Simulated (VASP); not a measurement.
# WS2 in VASP: single point with LDA

Aim: the single point of WS2 with LDA.

Program: VASP 6.6.1. These are calculated values, not measurements. Logs are shortened: lines on timing, memory, paths and dates and some standing lists are left out, and cuts for length are marked.

## 1. The cell of the first run

The cell holds a slab with vacuum, 6 atoms: a = 3.183 Å, b = 3.183 Å, c = 23.669 Å, α = 90.00°, β = 90.00°, γ = 120.00°.

## 2. Single point, LDA

INCAR reads:

```
SYSTEM = WS2
PREC = Accurate
ENCUT = 500
EDIFF = 1E-6
ISMEAR = 0
SIGMA = 0.1
LREAL = .FALSE.
LASPH = .TRUE.
NELM = 120
ALGO = Normal
ISIF = 2
LWAVE = .FALSE.
LCHARG = .TRUE.
LELF = .TRUE.
LVHAR = .TRUE.
NBANDS = 35
GGA_COMPAT = .FALSE.
```

KPOINTS reads:

```
Automatic mesh
0
G
  6 6 1
  0 0 0
```

POSCAR reads:

```
WS2
1.0
    3.1832085602      0.0000000000      0.0000000000
   -1.5916042801      2.7567394786      0.0000000000
    0.0000000000      0.0000000000     23.6687632500
W S
2 4
Direct
    0.3333333300      0.6666666700      0.6373175400
    0.6666666700      0.3333333300      0.3626824600
    0.3333333300      0.6666666700      0.2968161100
    0.6666666700      0.3333333300      0.5714418300
    0.3333333300      0.6666666700      0.4285581700
    0.6666666700      0.3333333300      0.7031838900
```

Potentials or basis: VASP PAW LDA potentials, release 64 (W_sv, S).

Launch:

```bash
$ cat potpaw_LDA.64/W_sv/POTCAR potpaw_LDA.64/S/POTCAR > POTCAR
$ mpirun -np 1 vasp_std > vasp.out
```

OUTCAR:

```text
SYSTEM = WS2
   PREC = Accurate
   ENCUT = 500
   EDIFF = 1E-6
   ISMEAR = 0
   LREAL = .FALSE.
   LASPH = .TRUE.
   NELM = 120
   ISIF = 2

 ion  position               nearest neighbor table
   1  0.333  0.667  0.637-   6 2.41   6 2.41   6 2.41   4 2.41   4 2.41   4 2.41
   2  0.667  0.333  0.363-   3 2.41   3 2.41   3 2.41   5 2.41   5 2.41   5 2.41
   3  0.333  0.667  0.297-   2 2.41   2 2.41   2 2.41
   4  0.667  0.333  0.571-   1 2.41   1 2.41   1 2.41
   5  0.333  0.667  0.429-   2 2.41   2 2.41   2 2.41
   6  0.667  0.333  0.703-   1 2.41   1 2.41   1 2.41

  LATTYP: Found a hexagonal cell.
 ALAT       =     3.1832085602
 C/A-ratio  =     7.4355050266

  Lattice vectors:

 A1 = (   3.1832085602,   0.0000000000,   0.0000000000)
 A2 = (  -1.5916042801,   2.7567394786,   0.0000000000)
 A3 = (   0.0000000000,   0.0000000000,  23.6687632500)

Analysis of symmetry for initial positions (statically):
=====================================================================
 Subroutine PRICEL returns:
 Original cell was already a primitive cell.

 Routine SETGRP: Setting up the symmetry group for a
 hexagonal supercell.

 Subroutine GETGRP returns: Found 12 space group operations
 (whereof 12 operations were pure point group operations)
 out of a pool of 24 trial point group operations.

The static configuration has the point symmetry D_3d.

Analysis of symmetry for dynamics (positions and initial velocities):
=====================================================================
 Subroutine PRICEL returns:
 Original cell was already a primitive cell.

 Routine SETGRP: Setting up the symmetry group for a
 hexagonal supercell.

 Subroutine GETGRP returns: Found 12 space group operations
 (whereof 12 operations were pure point group operations)
 out of a pool of 24 trial point group operations.

The dynamic configuration has the point symmetry D_3d.

 Subroutine INISYM returns: Found 12 space group operations
 (whereof 12 operations are pure point group operations),
 and found     1 'primitive' translations

----------------------------------------------------------------------------------------

                                     Primitive cell

  volume of cell :     207.6999

  direct lattice vectors                    reciprocal lattice vectors
     3.183208560  0.000000000  0.000000000     0.314148439  0.181373686  0.000000000
[... 77 lines left out ...]
   LREAL  =      F    real-space projection
   EDIFFG = 0.1E-04   stopping-criterion for IOM
   NSW    =      0    number of steps for IOM
   IBRION =     -1    ionic relax: 0-MD 1-quasi-New 2-CG
   NFREE  =      0    steps in history (QN), initial steepest desc. (CG)
   ISIF   =      2    stress and relaxation
   ISYM   =      2    0-nonsym 1-usesym 2-fastsym
   POTIM  = 0.5000    time-step for ionic-motion
   TEBEG  =    0.0;   TEEND  =   0.0 temperature during run
   PSTRESS=    0.0 pullay stress
   NELECT =      52.0000    total number of electrons
   NUPDOWN=      -1.0000    fix difference up-down
   EMIN   =  10.00;   EMAX   =-10.00  energy-range for DOS
   EFERMI =   0.00;   METHOD = LEGACY
   ISMEAR =     0;   SIGMA  =   0.10  broadening in eV -4-tet -1-fermi 0-gaus
   EFERMI_NEDOS =   21; number of points for ismear=-14 and -15
   IALGO  =     38    algorithm
   IMIX   =      4    mixing-type and parameters
     AMIX     =   0.40;   BMIX     =  1.00
     AMIX_MAG =   1.60;   BMIX_MAG =  1.00
  volume/ion in A,a.u.               =      34.62       233.60
  Fermi-wavevector in a.u.,A,eV,Ry     =   1.031804  1.949827 14.485024  1.064619
  Thomas-Fermi vector in A             =   2.165970
   LORBIT       =      0    0 simple, 1 ext, 2 COOP (PROOUT), +10 PAW based schemes
   GGA     = CA    functional components
   LHFCALC =     F    Hartree Fock is set to
   AEXX    =    0.0000 exact exchange contribution
   IVDW    =     0    specifies the selected vdW correction
   LEPSILON=     F    determine dielectric tensor
   LRPA    =     F    only Hartree local field effects (RPA)
 non-spin polarized calculation
 Gauss-broadening in eV      SIGMA  =   0.10
  energy-cutoff  :      500.00
  volume of cell :      207.70
 maximum number of plane-waves:      5284
 NGX is ok and might be reduce to    24

 number of electron      52.0000000 magnetization

 Free energy of the ion-electron system (eV)
  ---------------------------------------------------
  ext. energy  EPLUGINS =         0.00000000
  ---------------------------------------------------
  free energy    TOTEN  =       -52.31490924 eV

  energy without entropy =      -52.31490924  energy(sigma->0) =      -52.31490924

 E-fermi :   1.2618     XC(G=0):  -6.2871

 val. band max:        0.8356469943   @ k =   0.0000   0.0000   0.0000
 cond. band min:       2.2824242871   @ k =   0.3333   0.3333   0.0000
 fundamental gap:      1.4467772928
 Fermi energy:         1.2617973901

 k-point     1 :       0.0000    0.0000    0.0000
  band No.  band energies     occupation
      1     -73.0316      2.00000
      2     -73.0316      2.00000
      3     -37.5432      2.00000
      4     -37.5432      2.00000
      5     -37.3794      2.00000
      6     -37.3794      2.00000
[... 255 lines left out ...]
     34       5.9931      0.00000
     35       7.2241      0.00000

------------------------ aborting loop because EDIFF is reached ----------------------------------------

  FORCE on cell =-STRESS in cart. coord.  units (eV):
  Direction    XX          YY          ZZ          XY          YZ          ZX
  --------------------------------------------------------------------------------------
  -------------------------------------------------------------------------------------
  Total       -4.2132998     -4.2132998     -2.4714482      0.0000000      0.0000000     -0.0000000
  in kB      -32.5009879    -32.5009879    -19.0645129      0.0000000      0.0000000     -0.0000000
  external PRESSURE =     -28.0221629 kB  Pullay stress =       0.0000000 kB

 VOLUME and BASIS-vectors are now :
 -----------------------------------------------------------------------------
  energy-cutoff  :      500.00
  volume of cell :      207.70
      direct lattice vectors                 reciprocal lattice vectors
     3.183208560  0.000000000  0.000000000     0.314148439  0.181373686  0.000000000
    -1.591604280  2.756739479  0.000000000     0.000000000  0.362747372  0.000000000
     0.000000000  0.000000000 23.668763250     0.000000000  0.000000000  0.042249778

 POSITION                                       TOTAL-FORCE (eV/Angst)
 -----------------------------------------------------------------------------------
     -0.00000      1.83783     15.08452        -0.000000     -0.000000      0.004233
      1.59160      0.91891      8.58425         0.000000      0.000000     -0.004233
     -0.00000      1.83783      7.02527         0.000000      0.000000      0.342462
      1.59160      0.91891     13.52532        -0.000000      0.000000      0.253479
     -0.00000      1.83783     10.14344         0.000000     -0.000000     -0.253479
      1.59160      0.91891     16.64349        -0.000000      0.000000     -0.342462
 -----------------------------------------------------------------------------------
    total drift:                                0.000000     -0.000000      0.000000

  FREE ENERGIE OF THE ION-ELECTRON SYSTEM (eV)
  ---------------------------------------------------
  free  energy   TOTEN  =       -52.3149092350 eV

  energy  without entropy=      -52.3149092350  energy(sigma->0) =      -52.31490924
```

Run time: 65 s. Hardware: 1 thread of Intel Xeon 8481C, shared host; peak memory 0.26 GiB.

What came out:

```yaml
Free_energy: -52.3149 eV
Largest_force: 0.342 eV/Å
Band_gap_on_the_k_mesh: 1.45 eV (least direct gap 1.76 eV)
```

Forces in eV/Å, atoms in the order of the input:
```
W    0.000  0.000  0.004
W    0.000  0.000 -0.004
S    0.000  0.000  0.342
S    0.000  0.000  0.253
S    0.000  0.000 -0.253
S    0.000  0.000 -0.342
```

Caveat: there is no dipole correction, which matters where the two faces differ; spin-orbit coupling is left out, which moves the levels of the heavy elements.
